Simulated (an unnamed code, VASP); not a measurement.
Au in VASP and in the unnamed code

```
Au
1.0
     0.00000    2.04848    2.04848
     2.04848    0.00000    2.04848
     2.04848    2.04848    0.00000
Au
1
Direct
  0.00000 0.00000 0.00000
```

Alike in both runs: task single point; functional PBE0; k mesh 6 × 6 × 6; occupations fermi-dirac, width 0.05 eV; no spin polarisation.

```csv
,VASP,unnamed code
version,VASP 6.6.1,unnamed code
potentials or method,"VASP PAW PBE potentials, release 64 (Au)",unnamed-code PAW
plane-wave cutoff (eV),520,420
valence electrons in the cell,11,19
```

VASP gave:

```
gap on the k mesh at the Fermi level (eV) : none
pressure (GPa)                            : 4.9
```

What did the unnamed code give for the same quantities?

gap on the k mesh at the Fermi level (eV): none; pressure (GPa): 5.1.

A gap of «none» marks a metal or a gap that the smearing closes. With one functional, cell and mesh, what is left measures potentials, basis and numerics. VASP's potentials hold 11 valence electrons a cell and the unnamed code's 19, so a difference there can come from the potentials and not from the codes.

The k mesh is coarse, so the values compare programs but aren't converged. Spin-orbit coupling is off throughout.

Cost of the runs:

- unnamed code: 16 s of wall time on 1 NVIDIA H100 GPU, with 2 threads of an AMD EPYC 7R13 (Zen 3).

Each time is that of a single run on a shared host, so it is rough. A time includes anything else that the run computed. The unnamed code was a development build. These times show the scale of the cost.
